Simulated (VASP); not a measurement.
Runs of VASP 6.6.1 on Ta2Ti. The structure is that of space group Fd-3m (No. 227), or close to it. The cells are those of the table. The cell was generated, and may not be a known phase.

```csv
task,spin,cell,gap on the mesh (eV),pressure (GPa)
single point,off,"a = 5.151 Å, angles 60.0°, 6 atoms",none,35.7
single point,off,"a = 5.452 Å, angles 60.0°, 6 atoms",none,(a)
single point,collinear,"a = 5.452 Å, angles 60.0°, 6 atoms",none,1.0
relaxation of cell and atoms,off,"relaxed from a = 5.151 Å, angles 60.0°, 6 atoms",none,0.1
```

Alike in all rows: level PBE; potentials or basis VASP PAW PBE potentials, release 64 (Ti_sv, Ta_pv); k mesh 4 × 4 × 4; cutoff (eV) 500; smearing gaussian 0.1 eV.

Fill in the values left out.

(a) 0.2.

Caveats: some runs use coarse meshes; spin-orbit coupling is left out, which moves the levels of the heavy elements.

A k mesh can miss the band edges, and the runs leave out spin-orbit coupling on Ta.

A gap of «none» marks levels without a gap at the run's occupations.

Wall time of the runs with 6 atoms in the input: PBE single point (3 runs), 45 s to 3.1 min each; PBE cell relaxation, 4.8 min. They ran on one MPI rank of Intel Xeon 8481C. Launch command: `mpirun -np 1 vasp_std > vasp.out`. This isn't a like-for-like benchmark. The hosts were shared with other jobs, which can slow a run.
